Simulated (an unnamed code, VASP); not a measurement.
One calculation of TaB3Mo2, two programs

The input INCAR:

```
SYSTEM = TaB3Mo2
  PREC = Accurate
  ENCUT = 520
  EDIFF = 1E-6
  ISMEAR = 0
  SIGMA = 0.2
  LREAL = .False.
  LASPH = .True.
  NELM = 100
  ALGO = Normal
  ISIF = 2
  LWAVE = .False.
  LCHARG = .True.
  GGA = PE
  LELF = .True.
  LVHAR = .True.
  NBANDS = 60
```

File KPOINTS:

```
regular mesh
0
Gamma
  6 4 4
  0 0 0
```

Contents of POSCAR:

```
TaB3Mo2
1.0
    3.1810791261      0.0000000000      0.0000000000
    0.0000000000      5.5097906693      0.0000000000
    0.0000000000      0.0000000000      7.8174708761
Ta B Mo
2 6 4
Direct
    1.0000000000      0.0000000000      0.0000000000
    0.5000000000      0.5000000000      0.0000000000
    0.5000000000      0.1666666667      0.1732380496
    0.0000000000      0.6666666667      0.1732380496
    1.0000000000      0.3333333333      0.8267619504
    0.5000000000      0.8333333333      0.8267619504
    0.5000000000      0.5000000000      0.5000000000
    0.0000000000      1.0000000000      0.5000000000
    0.5000000000      0.1666666667      0.6641626436
    0.0000000000      0.6666666667      0.6641626436
    1.0000000000      0.3333333333      0.3358373564
    0.5000000000      0.8333333333      0.3358373564
```

Input for the unnamed code:

```yaml
crystal:
  lattice:
    - [3.1810791261, 0.0, 0.0]
    - [0.0, 5.5097906693, 0.0]
    - [0.0, 0.0, 7.8174708761]
  atoms:
    - { symbol: Ta, position: [1.0, 0.0, 0.0] }
    - { symbol: Ta, position: [0.5, 0.5, 0.0] }
    - { symbol: B, position: [0.5, 0.1666666667, 0.1732380496] }
    - { symbol: B, position: [0.0, 0.6666666667, 0.1732380496] }
    - { symbol: B, position: [1.0, 0.3333333333, 0.8267619504] }
    - { symbol: B, position: [0.5, 0.8333333333, 0.8267619504] }
    - { symbol: B, position: [0.5, 0.5, 0.5] }
    - { symbol: B, position: [0.0, 1.0, 0.5] }
    - { symbol: Mo, position: [0.5, 0.1666666667, 0.6641626436] }
    - { symbol: Mo, position: [0.0, 0.6666666667, 0.6641626436] }
    - { symbol: Mo, position: [1.0, 0.3333333333, 0.3358373564] }
    - { symbol: Mo, position: [0.5, 0.8333333333, 0.3358373564] }
basis:
  ecutwfc: 420
kpoints:
  mp_grid: { grid: [6, 4, 4] }
hamiltonian:
  xc: pbe
scf:
  occupations: { method: gaussian, width: 0.2 }
  lower_state_search: "off"
output:
  forces: true
  stress: true
  eigenvalues: true
```

Alike in both runs: task single point; functional PBE; k mesh 6 × 4 × 4; occupations gaussian, width 0.2 eV; no spin polarisation.

|  | VASP | unnamed code |
| --- | --- | --- |
| version | VASP 6.6.1 | unnamed code |
| potentials or method | VASP PAW PBE potentials, release 64 (Ta_pv, B, Mo_sv) | scalar-relativistic, plane waves, PAW |
| plane-wave cutoff (eV) | 520 | 420 |
| valence electrons in the cell | 96 | 100 |

|  | VASP | unnamed code | unnamed code less VASP |
| --- | --- | --- | --- |
| gap on the k mesh at the Fermi level (eV) | none | none | - |
| pressure (GPa) | 0.4 | 0.0 | -0.40 |
| traceless stress, the component that is largest in VASP (GPa) | 0.78 | 0.79 | +0.003 |
| rms of the force components (eV/Å) | 0.006 | 0.006 | -0.0007 |

Atom by atom the forces differ by 0.003 eV/Å (rms over components). A gap of «none» marks a metal or a gap that the smearing closes. VASP's potentials hold 96 valence electrons a cell and the unnamed code's 100, so a difference there can come from the potentials and not from the codes.

Spin-orbit coupling is off throughout.

Cost of the runs:

|  | unnamed code | VASP |
| --- | --- | --- |
| wall time | 18 s | not given |
| run on | 1 thread | 1 core |
| processor | Arm Neoverse V1 | Intel Xeon 6975P-C (Granite Rapids) |
| launch command | `dft run input.yaml --threads 1 --pin off --max-ram 2560MiB --backend cpu --events-out ev --progress --plain --runs-dir out` | `mpirun -np 1 vasp_std > vasp.out` |

Each run was timed once on a shared host, so it is rough. A run may also have computed things that aren't shown. The unnamed code was a development build.
